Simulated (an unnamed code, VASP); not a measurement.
**Ta2H3 in VASP and in the unnamed code**

```
Ta H
1.0
     3.58560    0.00000    0.00000
    -1.79280    3.10522    0.00000
     0.00000    0.00000    6.19717
Ta H
2 3
Cartesian
  0.0000 0.0000 1.7081
  0.0000 0.0000 4.4891
  0.0000 0.0000 3.0986
  0.0000 2.0701 0.0000
  1.7928 1.0351 0.0000
```

Alike in both runs: task relaxation of cell and atoms; functional PBE; k mesh 6 × 6 × 4; occupations gaussian, width 0.1 eV; no spin polarisation.

|  | VASP | unnamed code |
| --- | --- | --- |
| version | VASP 6.6.1 | unnamed code |
| potentials or method | VASP PAW PBE potentials, release 64 (Ta_sv_GW, H), cutoff 500 eV | scalar-relativistic, plane waves, PAW |
| valence electrons in the cell | 29 | 29 |

The unnamed code gave:

| Quantity | Value |
| --- | --- |
| gap on the k mesh at the Fermi level, each at its own relaxed structure (eV) | none |
| relaxed volume (Å³/atom) | 9.82 |
| relaxed length of the cell vector where the two differ most in proportion (Å) | 6.748 |

**Question.** What did VASP give for the same quantities?

**Answer.** gap on the k mesh at the Fermi level, each at its own relaxed structure (eV): none; relaxed volume (Å³/atom): 10.02; relaxed length of the cell vector where the two differ most in proportion (Å): 6.543.

A gap of «none» marks a metal or a gap that the smearing closes.

Neither program's run includes spin-orbit coupling. Noted on VASP's run: the volume moved by over 15 %.

How long it took:

- unnamed code: 23 s of wall time on 1 thread of an Arm Neoverse V1, started by `dft run input.yaml --threads 1 --pin off --max-ram 2560MiB --backend cpu --events-out ev --progress --plain --runs-dir out`.

Each time is that of a single run on a host shared with other jobs, which can slow it. The unnamed code's time covers its whole relaxation, of 12 steps. The unnamed code was a development build. These times show the scale of the cost.
